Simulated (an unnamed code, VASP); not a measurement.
# GaSb: VASP beside the unnamed code

The input INCAR:

```
SYSTEM = GaSb
  PREC = Accurate
  ENCUT = 520
  EDIFF = 1E-7
  ISMEAR = 0
  SIGMA = 0.15
  LREAL = .False.
  LASPH = .True.
  NELM = 60
  ALGO = Normal
  ISIF = 2
  LWAVE = .False.
  LCHARG = .True.
  GGA = PS
  LELF = .True.
  LVHAR = .True.
  NBANDS = 16
```

Contents of KPOINTS:

```
regular mesh
0
Gamma
  18 18 18
  0 0 0
```

File POSCAR:

```
GaSb
1.0
    0.0000000000      2.9792237448      3.2083948021
    2.9792237448      0.0000000000      3.2083948021
    2.9792237448      2.9792237448      0.0000000000
Ga Sb
1 1
Direct
    0.0000000000      0.0000000000      0.0000000000
    0.7500000000      0.7500000000      0.7500000000
```

Input for the unnamed code:

```yaml
crystal:
  lattice:
    - [0.0, 2.9792237448, 3.2083948021]
    - [2.9792237448, 0.0, 3.2083948021]
    - [2.9792237448, 2.9792237448, 0.0]
  atoms:
    - { symbol: Ga, position: [0.0, 0.0, 0.0] }
    - { symbol: Sb, position: [0.75, 0.75, 0.75] }
basis:
  ecutwfc: 420
kpoints:
  mp_grid: { grid: [18, 18, 18] }
hamiltonian:
  xc: pbesol
scf:
  occupations: { method: gaussian, width: 0.15 }
output:
  forces: true
  stress: true
  eigenvalues: true
```

Change from the starting cell: strain -0.025 along x and y, +0.050 along z, atoms carried along.

Alike in both runs: task single point; functional PBEsol; k mesh 18 × 18 × 18; occupations gaussian, width 0.15 eV; no spin polarisation.

|  | VASP | unnamed code |
| --- | --- | --- |
| version | VASP 6.6.1 | unnamed code |
| potentials or method | VASP PAW PBE potentials, release 64 (Ga_d, Sb) | scalar-relativistic, plane waves, PAW |
| plane-wave cutoff (eV) | 520 | 420 |
| valence electrons in the cell | 18 | 28 |

```tsv
	VASP	unnamed code	unnamed code less VASP
gap on the k mesh at the Fermi level (eV)	none	none	-
pressure (GPa)	0.2	0.1	-0.10
traceless stress, the component that is largest in VASP (GPa)	-2.47	-2.47	0.000
```

VASP's potentials were made for PBE, not for PBEsol. A gap of «none» marks a metal or a gap that the smearing closes. VASP's potentials hold 18 valence electrons a cell and the unnamed code's 28, so a difference there can come from the potentials and not from the codes.

Neither program's run includes spin-orbit coupling.

Run times:

|  | VASP | unnamed code |
| --- | --- | --- |
| wall time | not given | 11 s |
| run on | 1 core | 2 threads |
| processor | Intel Xeon 6975P-C (Granite Rapids) | Intel Xeon 6975P-C (Granite Rapids) |
| launch command | `mpirun -np 1 vasp_std > vasp.out` | `dft run input.yaml --threads 2 --pin off --max-ram 5120MiB --backend cpu --events-out ev --progress --plain --runs-dir out` |

Each run was timed once on a host shared with other jobs, which can slow it. A time includes anything else that the run computed. The unnamed code was a development build. These times show the scale of the cost.
